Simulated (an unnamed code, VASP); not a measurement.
# Two plane-wave programs on BaTiO3

The input POSCAR:

```
BaTiO3
1.0
    2.8400536680     -1.6397057497     -2.3314328258
    0.0000000000      3.2794114995     -2.3314328258
   10.1767643086      5.8755576130      4.2744489429
Ba Ti O
3 3 9
Direct
    0.4612623111      0.4612623111      0.9188283674
    0.8501289778      0.8501289778      0.2521617007
    0.6556956444      0.6556956444      0.5854950341
    0.4312652904      0.4312652904      0.0899826165
    0.2368319571      0.2368319571      0.4233159498
    0.0423986237      0.0423986237      0.7566492831
    0.4629108420     -0.0274952479      0.0811512176
    0.2684775086     -0.2219285813      0.4144845509
    0.0740441753     -0.4163619146      0.7478178843
   -0.0274952479      0.4629108420      0.0811512176
   -0.2219285813      0.2684775086      0.4144845509
   -0.4163619146      0.0740441753      0.7478178843
    0.3675595512      0.3675595512      0.2446199142
    0.1731262179      0.1731262179      0.5779532476
   -0.0213071154     -0.0213071154      0.9112865809
```

INCAR.step1

```
SYSTEM = BaTiO3
PREC     = Accurate       ! precision mode
ENCUT    = 520            ! plane-wave cutoff, eV
ISMEAR   = 0              ! smearing method
SIGMA    = 0.05           ! smearing width, eV
LREAL    = Auto         
LASPH    = .True.         ! aspherical terms in the spheres
NELM     = 80             ! most SCF steps
NBANDS   = 73             ! bands
GGA      = PE             ! functional
ALGO     = Normal         ! electronic algorithm
EDIFF    = 1E-4           ! SCF threshold, eV
LWAVE    = .True.         ! write WAVECAR
LCHARG   = .False.        ! write CHGCAR
```

Contents of INCAR.step2:

```
SYSTEM = BaTiO3
PREC     = Accurate       ! precision mode
ENCUT    = 520            ! plane-wave cutoff, eV
EDIFF    = 1E-6           ! SCF threshold, eV
ISMEAR   = 0              ! smearing method
SIGMA    = 0.05           ! smearing width, eV
LREAL    = Auto         
LASPH    = .True.         ! aspherical terms in the spheres
NELM     = 80             ! most SCF steps
ALGO     = Normal         ! electronic algorithm
ISIF     = 2              ! what is computed and relaxed
LWAVE    = .False.        ! write WAVECAR
LCHARG   = .True.         ! write CHGCAR
METAGGA  = R2SCAN         ! meta-GGA
LMIXTAU  = .True.       
LELF     = .True.         ! ELF
LVHAR    = .True.       
NBANDS   = 73             ! bands
ISTART   = 1
```

Contents of KPOINTS:

```
Automatic mesh
0
Gamma
  6 6 2
  0 0 0
```

Input for the unnamed code:

```yaml
crystal:
  lattice:
    - [2.840053668, -1.6397057497, -2.3314328258]
    - [0.0, 3.2794114995, -2.3314328258]
    - [10.1767643086, 5.875557613, 4.2744489429]
  atoms:
    - { symbol: Ba, position: [0.4612623111, 0.4612623111, 0.9188283674] }
    - { symbol: Ba, position: [0.8501289778, 0.8501289778, 0.2521617007] }
    - { symbol: Ba, position: [0.6556956444, 0.6556956444, 0.5854950341] }
    - { symbol: Ti, position: [0.4312652904, 0.4312652904, 0.0899826165] }
    - { symbol: Ti, position: [0.2368319571, 0.2368319571, 0.4233159498] }
    - { symbol: Ti, position: [0.0423986237, 0.0423986237, 0.7566492831] }
    - { symbol: O, position: [0.462910842, -0.0274952479, 0.0811512176] }
    - { symbol: O, position: [0.2684775086, -0.2219285813, 0.4144845509] }
    - { symbol: O, position: [0.0740441753, -0.4163619146, 0.7478178843] }
    - { symbol: O, position: [-0.0274952479, 0.462910842, 0.0811512176] }
    - { symbol: O, position: [-0.2219285813, 0.2684775086, 0.4144845509] }
    - { symbol: O, position: [-0.4163619146, 0.0740441753, 0.7478178843] }
    - { symbol: O, position: [0.3675595512, 0.3675595512, 0.2446199142] }
    - { symbol: O, position: [0.1731262179, 0.1731262179, 0.5779532476] }
    - { symbol: O, position: [-0.0213071154, -0.0213071154, 0.9112865809] }
basis:
  ecutwfc: 500
kpoints:
  mp_grid: { grid: [6, 6, 2] }
hamiltonian:
  xc: r2scan
scf:
  occupations: { method: gaussian, width: 0.05 }
output:
  forces: true
  stress: true
  eigenvalues: true
```

Alike in both runs: task single point; functional r2SCAN; k mesh 6 × 6 × 2; occupations gaussian, width 0.05 eV; no spin polarisation.

|  | VASP | unnamed code |
| --- | --- | --- |
| version | VASP 6.6.1 | unnamed code |
| potentials or method | VASP PAW PBE potentials, release 64 (Ba_sv, Ti_sv, O) | scalar-relativistic, plane waves, PAW |
| plane-wave cutoff (eV) | 520 | 500 |
| valence electrons in the cell | 120 | 120 |

The unnamed code gave:

```
gap on the k mesh at the Fermi level (eV)                     : 1.48
least direct gap on the mesh (eV)                             : 1.88
pressure (GPa)                                                : 6.8
traceless stress, the component that is largest in VASP (GPa) : 11.45
rms of the force components (eV/Å)                            : 3.554
```

**Question.** Estimate VASP's values.

**Answer.** gap on the k mesh at the Fermi level (eV): 1.54; least direct gap on the mesh (eV): 2.00; pressure (GPa): 9.3; traceless stress, the component that is largest in VASP (GPa): 12.20; rms of the force components (eV/Å): 3.822.

VASP's potentials were made for PBE, not for r2SCAN. Atom by atom the forces differ by 0.282 eV/Å (rms over components).

Spin-orbit coupling is off throughout.

How long it took:

- unnamed code: 21 s of wall time on 2 threads of an Intel Xeon 6975P-C (Granite Rapids), started by `dft run input.yaml --threads 2 --pin off --max-ram 5120MiB --backend cpu --events-out ev --progress --plain --runs-dir out`.

Each run was timed once on a shared host, so it is rough. A time includes anything else that the run computed. The unnamed code was a development build. These times show the scale of the cost.
